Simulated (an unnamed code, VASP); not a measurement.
# HfC: VASP and the unnamed code over several settings

```
Hf C
1.0
     2.43943    0.00000    0.00000
     0.00000    4.69500    0.00000
     0.00000    0.00000    2.56227
Hf C
1 1
Direct
  0.00000 0.00000 0.00000
  0.00000 0.50000 0.75000
```

Single points on this cell with VASP 6.6.1 and the unnamed code. Each row is one pair of runs. Alike in all rows: spin: off; k mesh: 6 × 3 × 5; smearing: fermi-dirac, width 0.05 eV.

| level | VASP's potentials, cutoff | unnamed code's potentials, cutoff | gap on the k mesh at the Fermi level (eV), VASP | gap on the k mesh at the Fermi level (eV), the unnamed code | pressure (GPa), VASP | pressure (GPa), the unnamed code |
| --- | --- | --- | --- | --- | --- | --- |
| r2SCANh | VASP PAW PBE potentials, release 64 (Hf_pv, C), 580 eV | unnamed-code PAW, 500 eV | none | none | 7.7 | 9.1 |
| r2SCAN50 | VASP PAW PBE potentials, release 64 (Hf_pv, C), 580 eV | unnamed-code PAW, 500 eV | none | none | 2.5 | 7.3 |
| HF | VASP PAW PBE potentials, release 64 (Hf_pv, C), 520 eV | unnamed-code PAW, 420 eV | none | none | 13.4 | 20.5 |

Pressure (GPa): the two programs differ by at most 7.09.

VASP's potentials hold 14 valence electrons a cell and the unnamed code's 30, so a difference there can come from the potentials and not from the codes.

A gap of «none» marks a metal or a gap that the smearing closes.

The k mesh is coarse, so the values compare programs but aren't converged. Spin-orbit coupling is off throughout.

The unnamed code was a development build.
